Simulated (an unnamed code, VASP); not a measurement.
Two plane-wave programs on Re

INCAR

```
SYSTEM = Re
PREC = Accurate
ENCUT = 600
EDIFF = 1E-7
ISMEAR = 0
SIGMA = 0.1
LREAL = .False.
LASPH = .True.
NELM = 100
ALGO = Normal
ISIF = 3
LWAVE = .False.
LCHARG = .False.
GGA = PE
IBRION = 2
NSW = 90
EDIFFG = -0.04
```

File KPOINTS:

```
regular mesh
0
Gamma
  6 6 4
  0 0 0
```

POSCAR

```
Re
1.0
    3.5863920955      0.0000000000      0.0000000000
   -1.7931960478      3.1059066627      0.0000000000
    0.0000000000      0.0000000000      4.0688818864
Re
3
Direct
    0.2254000000      0.0000000000      0.3333333333
    0.0000000000      0.2254000000      0.6666666667
    0.7746000000      0.7746000000      0.0000000000
```

Input for the unnamed code:

```yaml
crystal:
  lattice:
    - [3.5863920955, 0.0, 0.0]
    - [-1.7931960478, 3.1059066627, 0.0]
    - [0.0, 0.0, 4.0688818864]
  atoms:
    - { symbol: Re, position: [0.2254, 0.0, 0.3333333333] }
    - { symbol: Re, position: [0.0, 0.2254, 0.6666666667] }
    - { symbol: Re, position: [0.7746, 0.7746, 0.0] }
basis:
  ecutwfc: 420
kpoints:
  mp_grid: { grid: [6, 6, 4] }
hamiltonian:
  xc: pbe
scf:
  occupations: { method: gaussian, width: 0.1 }
  lower_state_search: "off"
output:
  forces: true
  stress: true
  eigenvalues: true
relax:
  adjacent_minimum: "off"
  f_tol: 0.04
  max_steps: 70
  cell: { stress_tol: 0.4 }
```

Alike in both runs: task relaxation of cell and atoms; functional PBE; k mesh 6 × 6 × 4; occupations gaussian, width 0.1 eV; no spin polarisation.

```csv
,VASP,unnamed code
version,VASP 6.6.1,unnamed code
potentials or method,"VASP PAW PBE potentials, release 64 (Re)","scalar-relativistic, plane waves, PAW"
plane-wave cutoff (eV),600,420
valence electrons in the cell,21,45
```

```tsv
	VASP	unnamed code	unnamed code less VASP
gap on the k mesh at the Fermi level, each at its own relaxed structure (eV)	none	none	-
relaxed volume (Å³/atom)	15.15	15.16	+0.014
relaxed length of the cell vector where the two differ most in proportion (Å)	2.624	2.626	+0.0021
```

A gap of «none» marks a metal or a gap that the smearing closes. VASP's potentials hold 21 valence electrons a cell and the unnamed code's 45, so a difference there can come from the potentials and not from the codes.

The k mesh is coarse, so the values compare programs but aren't converged. Spin-orbit coupling is off throughout.
